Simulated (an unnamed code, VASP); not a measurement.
**One calculation of Sc2Al, two programs**

File INCAR:

```
PREC = Accurate
ENCUT = 520
EDIFF = 1E-6
ISMEAR = 0
SIGMA = 0.15
LREAL = F
LASPH = T
NELM = 80
ALGO = Fast
ISIF = 2
LWAVE = F
LCHARG = F
GGA = PS
NBANDS = 34
```

File KPOINTS:

```
regular mesh
0
Gamma
  12 12 8
```

The input POSCAR:

```
Sc2Al
1.0
    5.0934439209      0.0000000000      0.0000000000
   -2.5467219604      4.4110518282      0.0000000000
    0.0000000000      0.0000000000      6.2375876032
Sc Al
4 2
Direct
    0.0000000000      0.0000000000      0.0000000000
    0.0000000000      0.0000000000      0.5000000000
    0.3333333333      0.6666666667      0.7500000000
    0.6666666667      0.3333333333      0.2500000000
    0.3333333333      0.6666666667      0.2500000000
    0.6666666667      0.3333333333      0.7500000000
```

Input for the unnamed code:

```yaml
crystal:
  lattice:
    - [5.0934439209, 0.0, 0.0]
    - [-2.5467219604, 4.4110518282, 0.0]
    - [0.0, 0.0, 6.2375876032]
  atoms:
    - { symbol: Sc, position: [0.0, 0.0, 0.0] }
    - { symbol: Sc, position: [0.0, 0.0, 0.5] }
    - { symbol: Sc, position: [0.3333333333, 0.6666666667, 0.75] }
    - { symbol: Sc, position: [0.6666666667, 0.3333333333, 0.25] }
    - { symbol: Al, position: [0.3333333333, 0.6666666667, 0.25] }
    - { symbol: Al, position: [0.6666666667, 0.3333333333, 0.75] }
basis:
  ecutwfc: 420
kpoints:
  mp_grid: { grid: [12, 12, 8] }
hamiltonian:
  xc: pbesol
scf:
  occupations: { method: gaussian, width: 0.15 }
output:
  forces: true
  stress: true
  eigenvalues: true
```

Change from the starting cell: strain +0.050 along x and y, +0.025 along z, atoms carried along.

Alike in both runs: task single point; functional PBEsol; k mesh 12 × 12 × 8; occupations gaussian, width 0.15 eV; no spin polarisation.

```csv
,VASP,unnamed code
version,VASP 6.6.1,unnamed code
potentials or method,"VASP PAW PBE potentials, release 64 (Sc_sv, Al)","scalar-relativistic, plane waves, PAW"
plane-wave cutoff (eV),520,420
valence electrons in the cell,50,50
```

|  | VASP | unnamed code | unnamed code less VASP |
| --- | --- | --- | --- |
| gap on the k mesh at the Fermi level (eV) | none | none | - |
| pressure (GPa) | -7.2 | -7.3 | -0.07 |
| traceless stress, the component that is largest in VASP (GPa) | 2.23 | 2.25 | +0.014 |

VASP's potentials were made for PBE, not for PBEsol. A gap of «none» marks a metal or a gap that the smearing closes. With one functional, cell and mesh, what is left measures potentials, basis and numerics.

Cost of the runs:

- unnamed code: 9.9 s of wall time on 2 threads of an Intel Xeon Platinum 8259CL (Skylake/Cascade Lake), started by `dft run input.yaml --threads 2 --pin off --max-ram 5120MiB --backend cpu --events-out ev --progress --plain --runs-dir out`.

Each time is that of a single run on a shared host, so it is rough. A run may also have computed things that aren't shown. The unnamed code was a development build.
